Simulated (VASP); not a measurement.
# CoO (F-43m) in VASP: notebook

CoO is run at these levels: PBEsol, r2SCAN; tasks: single point, relaxation of cell and atoms.

All numbers are computed with VASP 6.6.1; they aren't measurements. Logs are shortened: lines on timing, memory, paths and dates and some standing lists are left out, and cuts for length are marked.

### Step 1. The cell of the first run

Symmetry: F-43m, No. 216, cubic system. Conventional cell: a = 4.298 Å, b = 4.298 Å, c = 4.298 Å, α = 90.00°, β = 90.00°, γ = 90.00°. Within 2.5 Å of Co (site symmetry -43m) lie 4 O at 1.86 Å. Within 2.5 Å of O (site symmetry -43m) lie 4 Co at 1.86 Å.

### Step 2. Single point, PBEsol

Contents of INCAR:

```
SYSTEM = CoO
  PREC = Accurate
  ENCUT = 520
  EDIFF = 1E-6
  ISMEAR = 0
  SIGMA = 0.1
  LREAL = .FALSE.
  LASPH = .TRUE.
  NELM = 100
  ALGO = Normal
  ISIF = 2
  LWAVE = .FALSE.
  LCHARG = .FALSE.
  GGA = PS
  NBANDS = 14
```

Contents of KPOINTS:

```
regular mesh
0
G
  16 16 16
  0 0 0
```

Contents of POSCAR:

```
CoO
1.0
    0.0000000000      2.1488972704      2.1488972704
    2.1488972704      0.0000000000      2.1488972704
    2.1488972704      2.1488972704      0.0000000000
Co O
1 1
Direct
    0.0000000000      0.0000000000      0.0000000000
    0.2500000000      0.2500000000      0.2500000000
```

Potentials or basis: VASP PAW PBE potentials, release 64 (Co, O).

Command:

```console
$ cat potpaw_PBE.64/Co/POTCAR potpaw_PBE.64/O/POTCAR > POTCAR
$ mpirun -np 1 vasp_std > vasp.out
```

OUTCAR:

```text
SYSTEM = CoO
   PREC = Accurate
   ENCUT = 520
   EDIFF = 1E-6
   ISMEAR = 0
   LREAL = .FALSE.
   LASPH = .TRUE.
   NELM = 100
   ISIF = 2
   GGA = PS

 ion  position               nearest neighbor table
   1  0.000  0.000  0.000-   2 1.86   2 1.86   2 1.86   2 1.86
   2  0.250  0.250  0.250-   1 1.86   1 1.86   1 1.86   1 1.86

  LATTYP: Found a face centered cubic cell.
 ALAT       =     4.2977945408

  Lattice vectors:

 A1 = (   0.0000000000,   2.1488972704,   2.1488972704)
 A2 = (   2.1488972704,   0.0000000000,   2.1488972704)
 A3 = (   2.1488972704,   2.1488972704,   0.0000000000)

Analysis of symmetry for initial positions (statically):
=====================================================================
 Subroutine PRICEL returns:
 Original cell was already a primitive cell.

 Routine SETGRP: Setting up the symmetry group for a
 face centered cubic supercell.

 Subroutine GETGRP returns: Found 24 space group operations
 (whereof 24 operations were pure point group operations)
 out of a pool of 48 trial point group operations.

The static configuration has the point symmetry T_d .

Analysis of symmetry for dynamics (positions and initial velocities):
=====================================================================
 Subroutine PRICEL returns:
 Original cell was already a primitive cell.

 Routine SETGRP: Setting up the symmetry group for a
 face centered cubic supercell.

 Subroutine GETGRP returns: Found 24 space group operations
 (whereof 24 operations were pure point group operations)
 out of a pool of 48 trial point group operations.

The dynamic configuration has the point symmetry T_d .

 Subroutine INISYM returns: Found 24 space group operations
 (whereof 24 operations are pure point group operations),
 and found     1 'primitive' translations

----------------------------------------------------------------------------------------

                                     Primitive cell

  volume of cell :      19.8462

  direct lattice vectors                    reciprocal lattice vectors
     0.000000000  2.148897270  2.148897270    -0.232677479  0.232677479  0.232677479
     2.148897270  0.000000000  2.148897270     0.232677479 -0.232677479  0.232677479
     2.148897270  2.148897270  0.000000000     0.232677479  0.232677479 -0.232677479

  length of vectors
     3.038999664  3.038999664  3.038999664     0.403009216  0.403009216  0.403009216

  position of ions in fractional coordinates (direct lattice)
     0.000000000  0.000000000  0.000000000
     0.250000000  0.250000000  0.250000000

  ion indices of the primitive-cell ions
   primitive index   ion index
                 1           1
                 2           2

----------------------------------------------------------------------------------------

 KPOINTS: regular mesh

Automatic generation of k-mesh.
 Grid dimensions read from file:
 generate k-points for:   16   16   16

 Generating k-lattice:

  Cartesian coordinates                     Fractional coordinates (reciprocal lattice)
    -0.014542342  0.014542342  0.014542342     0.062500000  0.000000000  0.000000000
     0.014542342 -0.014542342  0.014542342     0.000000000  0.062500000  0.000000000
     0.014542342  0.014542342 -0.014542342     0.000000000  0.000000000  0.062500000

  Length of vectors
     0.025188076  0.025188076  0.025188076

  Shift w.r.t. Gamma in fractional coordinates (k-lattice)
     0.000000000  0.000000000  0.000000000

 Subroutine IBZKPT returns following result:
 ===========================================

 Found    145 irreducible k-points:

 Following reciprocal coordinates:
            Coordinates               Weight
  0.000000  0.000000  0.000000      1.000000
  0.062500  0.000000  0.000000      8.000000
  0.125000  0.000000  0.000000      8.000000
  0.187500  0.000000  0.000000      8.000000
  0.250000  0.000000  0.000000      8.000000
  0.312500  0.000000  0.000000      8.000000
[... 16 lines left out ...]
 -0.125000  0.062500  0.000000     24.000000
 -0.062500  0.062500  0.000000     12.000000
 [... further k-points ...]
   k-points           NKPTS =    145   k-points in BZ     NKDIM =    145   number of bands    NBANDS=     14
   number of dos      NEDOS =    301   number of ions     NIONS =      2
   total plane-waves  NPLWV =  13824
   dimension x,y,z NGX =    24 NGY =   24 NGZ =   24
   dimension x,y,z NGXF=    48 NGYF=   48 NGZF=   48
   ions per type =               1   1
   NGX,Y,Z   is equivalent  to a cutoff of  13.13, 13.13, 13.13 a.u.
   NGXF,Y,Z  is equivalent  to a cutoff of  26.26, 26.26, 26.26 a.u.
 SYSTEM =  CoO
   PREC   = accura    normal or accurate (medium, high low for compatibility)
   ISTART =      0    job   : 0-new  1-cont  2-samecut
   ICHARG =      2    charge: 1-file 2-atom 10-const
   ISPIN  =      1    spin polarized calculation?
   LNONCOLLINEAR =      F non collinear calculations
   LSORBIT =      F    spin-orbit coupling
   LASPH  =      T    aspherical Exc in radial PAW
   ENCUT  =  520.0 eV  38.22 Ry    6.18 a.u.   5.65  5.65  5.65*2*pi/ulx,y,z
   NELM   =    100;   NELMIN=  2; NELMDL= -5     # of ELM steps
   EDIFF  = 0.1E-05   stopping-criterion for ELM
   LREAL  =      F    real-space projection
   EDIFFG = 0.1E-04   stopping-criterion for IOM
   NSW    =      0    number of steps for IOM
   IBRION =     -1    ionic relax: 0-MD 1-quasi-New 2-CG
   NFREE  =      0    steps in history (QN), initial steepest desc. (CG)
   ISIF   =      2    stress and relaxation
   ISYM   =      2    0-nonsym 1-usesym 2-fastsym
   POTIM  = 0.5000    time-step for ionic-motion
   TEBEG  =    0.0;   TEEND  =   0.0 temperature during run
   PSTRESS=    0.0 pullay stress
   NELECT =      15.0000    total number of electrons
   NUPDOWN=      -1.0000    fix difference up-down
   EMIN   =  10.00;   EMAX   =-10.00  energy-range for DOS
   EFERMI =   0.00;   METHOD = LEGACY
   ISMEAR =     0;   SIGMA  =   0.10  broadening in eV -4-tet -1-fermi 0-gaus
   EFERMI_NEDOS =   21; number of points for ismear=-14 and -15
   IALGO  =     38    algorithm
   IMIX   =      4    mixing-type and parameters
     AMIX     =   0.40;   BMIX     =  1.00
     AMIX_MAG =   1.60;   BMIX_MAG =  1.00
  volume/ion in A,a.u.               =       9.92        66.96
  Fermi-wavevector in a.u.,A,eV,Ry     =   1.491236  2.818027 30.256413  2.223784
  Thomas-Fermi vector in A             =   2.603916
   LORBIT       =      0    0 simple, 1 ext, 2 COOP (PROOUT), +10 PAW based schemes
   GGA     = PS    functional components
   LHFCALC =     F    Hartree Fock is set to
   AEXX    =    0.0000 exact exchange contribution
   IVDW    =     0    specifies the selected vdW correction
   LEPSILON=     F    determine dielectric tensor
   LRPA    =     F    only Hartree local field effects (RPA)
 non-spin polarized calculation
 Gauss-broadening in eV      SIGMA  =   0.10
  energy-cutoff  :      520.00
  volume of cell :       19.85
 maximum number of plane-waves:       544
   NGX = 11   NGY = 11   NGZ = 11

 number of electron      15.0000005 magnetization

 Free energy of the ion-electron system (eV)
  ---------------------------------------------------
  ext. energy  EPLUGINS =         0.00000000
  ---------------------------------------------------
  free energy    TOTEN  =       -14.14700380 eV

  energy without entropy =      -14.13385716  energy(sigma->0) =      -14.14043048

 E-fermi :   7.8566     XC(G=0): -12.3134

 val. band max:        7.8351216407   @ k =  -0.4375   0.3750   0.0625
 cond. band min:       7.8632169355   @ k =  -0.1875   0.2500   0.0625
 fundamental gap:      0.0280952948
 Fermi energy:         7.8565619901

 k-point     1 :       0.0000    0.0000    0.0000
  band No.  band energies     occupation
      1     -13.6109      2.00000
      2       0.8723      2.00000
      3       0.8723      2.00000
      4       0.8723      2.00000
      5       6.2654      2.00000
      6       6.2654      2.00000
      7       8.1117      0.00031
      8       9.3321      0.00000
      9       9.3321      0.00000
     10       9.3321      0.00000
     11      23.0068      0.00000
     12      23.0068      0.00000
     13      23.0068      0.00000
     14      29.0144      0.00000

 k-point     2 :       0.0625    0.0000    0.0000
  band No.  band energies     occupation
      1     -13.5807      2.00000
      2       0.7875      2.00000
      3       0.8876      2.00000
      4       0.8876      2.00000
      5       6.2535      2.00000
      6       6.2535      2.00000
      7       8.2597      0.00000
      8       9.2806      0.00000
      9       9.3096      0.00000
     10       9.3096      0.00000
     11      22.5108      0.00000
     12      23.0604      0.00000
     13      23.0604      0.00000
     14      28.3424      0.00000

 k-point     3 :       0.1250    0.0000    0.0000
  band No.  band energies     occupation
      1     -13.4938      2.00000
      2       0.5679      2.00000
      3       0.9305      2.00000
      4       0.9305      2.00000
      5       6.2258      2.00000
      6       6.2258      2.00000
      7       8.4867      0.00000
      8       9.2402      0.00000
      9       9.2402      0.00000
     10       9.3157      0.00000
     11      21.3557      0.00000
     12      23.1809      0.00000
     13      23.1809      0.00000
     14      27.8418      0.00000
[... 324 lines left out ...]
 k-point    23 :      -0.1250    0.0625    0.0000
  band No.  band energies     occupation
      1     -13.4298      2.00000
      2       0.4334      2.00000
      3       0.9521      2.00000
      4       0.9632      2.00000
      5       6.1480      2.00000
      6       6.2690      2.00000
      7       8.5190      0.00000
      8       8.9851      0.00000
      9       9.2492      0.00000
     10       9.5968      0.00000
     11      20.9373      0.00000
     12      22.4993      0.00000
     13      23.6376      0.00000
     14      27.2797      0.00000

 k-point    24 :      -0.0625    0.0625    0.0000
  band No.  band energies     occupation
      1     -13.5315      2.00000
      2       0.6618      2.00000
      3       0.9096      2.00000
      4       0.9127      2.00000
      5       6.2034      2.00000
      6       6.2682      2.00000
      7       8.4531      0.00000
      8       9.1609      0.00000
      9       9.3057      0.00000
     10       9.3123      0.00000
     11      22.0168      0.00000
     12      22.7244      0.00000
     13      23.3297      0.00000
     14      27.8138      0.00000

 [... further k-points ...]
[... 5 lines left out ...]
  --------------------------------------------------------------------------------------
  -------------------------------------------------------------------------------------
  Total       -0.0023617     -0.0023617     -0.0023617      0.0000000      0.0000000      0.0000000
  in kB       -0.1906582     -0.1906582     -0.1906582      0.0000000      0.0000000      0.0000000
  external PRESSURE =      -0.1906582 kB  Pullay stress =       0.0000000 kB

 VOLUME and BASIS-vectors are now :
 -----------------------------------------------------------------------------
  energy-cutoff  :      520.00
  volume of cell :       19.85
      direct lattice vectors                 reciprocal lattice vectors
     0.000000000  2.148897270  2.148897270    -0.232677479  0.232677479  0.232677479
     2.148897270  0.000000000  2.148897270     0.232677479 -0.232677479  0.232677479
     2.148897270  2.148897270  0.000000000     0.232677479  0.232677479 -0.232677479

 POSITION                                       TOTAL-FORCE (eV/Angst)
 -----------------------------------------------------------------------------------
      0.00000      0.00000      0.00000         0.000000      0.000000      0.000000
      1.07445      1.07445      1.07445        -0.000000     -0.000000     -0.000000
 -----------------------------------------------------------------------------------
    total drift:                               -0.000000     -0.000000      0.000000

  FREE ENERGIE OF THE ION-ELECTRON SYSTEM (eV)
  ---------------------------------------------------
  free  energy   TOTEN  =       -14.1470037967 eV

  energy  without entropy=      -14.1338571631  energy(sigma->0) =      -14.14043048
```

It took 23 s on 1 thread of Intel Xeon 6975P-C, shared host; peak memory 0.17 GiB.

Results:

| Item | Value |
| --- | --- |
| Free energy | -14.1470 eV |
| Pressure | 0.0 GPa |

Caveat: the PAW data sets were made with another functional, which shifts forces and pressure a little; an odd number of electrons without spin polarisation forces a metal; a magnetic or distorted state may lie lower; the run has no spin polarisation; semilocal functionals often make such compounds metallic where correlation or magnetic order opens a gap, which also shifts bond lengths. Spin polarisation is off, so any magnetic state and its effect on volume and gap are missing.

### Step 3. Single point, PBEsol

This run uses another cell than the first one, of 10.28 Å³/atom, 1.036 times its volume.

Contents of INCAR:

```
  PREC = Accurate
  ENCUT = 520
  EDIFF = 1E-7
  ISMEAR = 0
  SIGMA = 0.1
  LREAL = F
  LASPH = T
  NELM = 60
  ALGO = Normal
  ISIF = 2
  LWAVE = F
  LCHARG = F
  GGA = PS
  NBANDS = 14
```

Contents of KPOINTS:

```
Automatic mesh
0
Gamma
  16 16 16
```

Contents of POSCAR:

```
CoO
1.0
    0.0000000000      2.1744804960      2.1744804960
    2.1744804960      0.0000000000      2.1744804960
    2.1744804960      2.1744804960      0.0000000000
Co O
1 1
Direct
    0.0000000000      0.0000000000      0.0000000000
    0.2500000000      0.2500000000      0.2500000000
```

Potentials or basis: VASP PAW PBE potentials, release 64 (Co, O).

Command:

```console
$ cat potpaw_PBE.64/Co/POTCAR potpaw_PBE.64/O/POTCAR > POTCAR
$ mpirun -np 1 vasp_std > vasp.out
```

Wall time 27 s (1 thread of Intel Xeon 6975P-C, shared host); peak memory 0.17 GiB.

It converged, with:

```
Free energy : -14.1318 eV
Pressure    : -7.0 GPa
```

Levels at points of the mesh, in eV from the Fermi level:
| k point | band 4 | band 5 | band 6 | band 7 | band 8 | band 9 | band 10 | band 11 |
| --- | --- | --- | --- | --- | --- | --- | --- | --- |
| (0.00, 0.00, 0.00) | -6.70 | -1.50 | -1.50 | 0.22 | 1.41 | 1.41 | 1.41 | 14.91 |
| (0.50, 0.00, 0.00) | -6.38 | -1.33 | -1.31 | -1.31 | 0.43 | 0.43 | 6.04 | 7.41 |
| (0.50, 0.50, 0.00) | -5.98 | -2.38 | -1.06 | -0.88 | -0.57 | -0.57 | 5.80 | 10.53 |

Caveat: the PAW data sets were made with another functional, which shifts forces and pressure a little; an odd number of electrons without spin polarisation forces a metal; a magnetic or distorted state may lie lower; the run has no spin polarisation; semilocal functionals often make such compounds metallic where correlation or magnetic order opens a gap, which also shifts bond lengths. Spin polarisation is off, so any magnetic state and its effect on volume and gap are missing.

[end of part 1 of 2]
